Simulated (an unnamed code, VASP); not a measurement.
# SnTe in VASP and in the unnamed code

POSCAR

```
SnTe
1.0
    0.0000000000      3.6111460000      3.6111460000
    3.6111460000      0.0000000000      3.6111460000
    3.6111460000      3.6111460000      0.0000000000
Te Sn
1 1
Direct
    0.2500000000      0.2500000000      0.2500000000
    0.0000000000      0.0000000000      0.0000000000
```

INCAR.step1

```
PREC = Accurate
ENCUT = 520
EDIFF = 1E-5
ISMEAR = -1
SIGMA = 0.05
LREAL = F
LASPH = T
NELM = 80
ALGO = Normal
ISIF = 2
LWAVE = T
LCHARG = F
GGA = PE
NBANDS = 17
KPAR = 2
```

File INCAR.step2:

```
PREC = Accurate
ENCUT = 520
EDIFF = 1E-6
ISMEAR = -1
SIGMA = 0.05
LREAL = F
LASPH = T
NELM = 80
ALGO = Normal
ISIF = 2
LWAVE = F
LCHARG = F
GGA = PE
LHFCALC = T
AEXX = 0.25
PRECFOCK = Normal
ISTART = 1
NBANDS = 17
KPAR = 2
```

KPOINTS

```
Automatic mesh
0
Gamma
  6 6 6
```

Contents of input.yaml:

```yaml
crystal:
  lattice:
    - [0.0, 3.611146, 3.611146]
    - [3.611146, 0.0, 3.611146]
    - [3.611146, 3.611146, 0.0]
  atoms:
    - { symbol: Te, position: [0.25, 0.25, 0.25] }
    - { symbol: Sn, position: [0.0, 0.0, 0.0] }
kpoints:
  mp_grid: { grid: [6, 6, 6] }
scf:
  occupations: { method: fermi_dirac, width: 0.05 }
hamiltonian:
  xc: pbe0
  pseudopotentials: { kind: all_electron, datasets: crystal }
output:
  forces: true
  stress: true
```

Alike in both runs: task single point; functional PBE0; k mesh 6 × 6 × 6; occupations fermi-dirac, width 0.05 eV; no spin polarisation.

|  | VASP | unnamed code |
| --- | --- | --- |
| version | VASP 6.6.1 | unnamed code |
| potentials or method | VASP PAW PBE potentials, release 64 (Te, Sn_d), cutoff 520 eV | all-electron PAW datasets made for the crystal |

The unnamed code gave:

| Property | Result |
| --- | --- |
| gap on the k mesh at the Fermi level (eV) | 1.18 |
| least direct gap on the mesh (eV) | 1.80 |
| pressure (GPa) | -0.5 |

Problem. Which values does VASP return?

Solution. gap on the k mesh at the Fermi level (eV): 1.18; least direct gap on the mesh (eV): 1.79; pressure (GPa): -0.6.

The unnamed code ran all-electron here, and VASP with PAW potentials.

Neither program's run includes spin-orbit coupling.

Run times:

- unnamed code: 215 s of wall time on 2 threads of an Arm Neoverse V1, started by `dft run input.yaml --threads 2 --pin off --max-ram 8192MiB --backend cpu --events-out ev --progress --plain --runs-dir out`.

Each time is that of a single run on a shared host, so it is rough. A time includes anything else that the run computed. The unnamed code was a development build.
